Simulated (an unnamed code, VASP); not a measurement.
**Two plane-wave programs on Ti7Al5Re8**

```xyz
20
Lattice="-4.7247 4.7501 -1.5387 -4.6871 -1.5364 4.6443 1.5384 4.7278 4.6598" Properties=species:S:1:pos:R:3 pbc="T T T"
Al   -4.6579    1.6734    1.5532
Al   -3.0756    0.0557    3.1451
Al   -3.2149    3.0782    6.2339
Al   -1.5636    4.7589    4.6275
Al   -4.7386    7.8986    4.6777
Ti   -3.1576    3.1893    9.2822
Ti   -4.7604    1.6473    4.5512
Ti   -1.5708    4.6968    1.5674
Ti   -0.1100    2.9950    3.1229
Ti   -7.8031    4.8083    4.6156
Ti   -3.1316    6.3441    3.1146
Ti   -4.7736    4.8641    7.6782
Re   -3.1598    3.2195    0.0292
Re   -1.5779    1.5462    1.5377
Re   -6.2680    3.2112    3.1025
Re   -4.7212    4.7376    1.5442
Re   -3.1280    3.1873    3.1507
Re   -1.5732    1.6335    4.6746
Re   -4.6936    4.7795    4.6883
Re   -6.2493    6.3741    6.2144
```

Alike in both runs: functional PBE; k mesh 3 × 3 × 3; occupations gaussian, width 0.1 eV; no spin polarisation.

The unnamed code relaxed the structure, and its values are those at the end. VASP's run is a single point on that final structure, the one shown.

|  | VASP | unnamed code |
| --- | --- | --- |
| version | VASP 6.6.1 | unnamed code |
| potentials or method | VASP PAW PBE potentials, release 64 (Al, Ti_sv, Re) | scalar-relativistic, plane waves, PAW |
| plane-wave cutoff (eV) | 550 | 420 |
| valence electrons in the cell | 155 | 219 |

|  | VASP | unnamed code | unnamed code less VASP |
| --- | --- | --- | --- |
| gap on the k mesh at the Fermi level (eV) | none | none | - |
| pressure (GPa) | -0.3 | -0.1 | +0.28 |
| rms of the force components (eV/Å) | 0.014 | 0.011 | -0.0034 |

A gap of «none» marks a metal or a gap that the smearing closes. VASP's potentials hold 155 valence electrons a cell and the unnamed code's 219, so a difference there can come from the potentials and not from the codes.

Spin-orbit coupling is off throughout.

Time and hardware:

|  | unnamed code | VASP |
| --- | --- | --- |
| wall time | 79 s | not given |
| run on | 4 threads | 4 cores (one MPI rank each) |
| processor | Arm Neoverse V2 | Intel Xeon Platinum 8259CL (Skylake/Cascade Lake) |
| launch command | `dft run input.yaml --threads 4 --pin off --max-ram 9216MiB --backend cpu --events-out ev --progress --plain --runs-dir out` | `mpirun -np 4 vasp_std > vasp.out` |

Each run was timed once on a shared host, so it is rough. The unnamed code's time covers its whole relaxation, of 4 steps. The unnamed code was a development build. These times show the scale of the cost.
